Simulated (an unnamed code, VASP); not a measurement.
Br: VASP beside the unnamed code

```
Br
1.0
     4.48108    0.00000    0.00000
     0.00000    4.48108    0.00000
     0.00000    0.00000    4.48108
Br
3
Direct
  0.50000 0.00000 0.00000
  0.00000 0.50000 0.00000
  0.00000 0.00000 0.50000
```

Alike in both runs: functional PBE; dispersion D3(BJ); k mesh 10 × 10 × 10; occupations gaussian, width 0.1 eV; no spin polarisation.

The unnamed code relaxed the structure, and its values are those at the end. VASP's run is a single point on that final structure, the one shown.

```csv
,VASP,unnamed code
version,VASP 6.6.1,unnamed code
potentials or method,"VASP PAW PBE potentials, release 64 (Br)","scalar-relativistic, plane waves, PAW"
plane-wave cutoff (eV),520,420
valence electrons in the cell,21,21
```

|  | VASP | unnamed code | unnamed code less VASP |
| --- | --- | --- | --- |
| gap on the k mesh at the Fermi level (eV) | none | none | - |
| pressure (GPa) | 0.0 | 0.0 | -0.01 |

A gap of «none» marks a metal or a gap that the smearing closes.
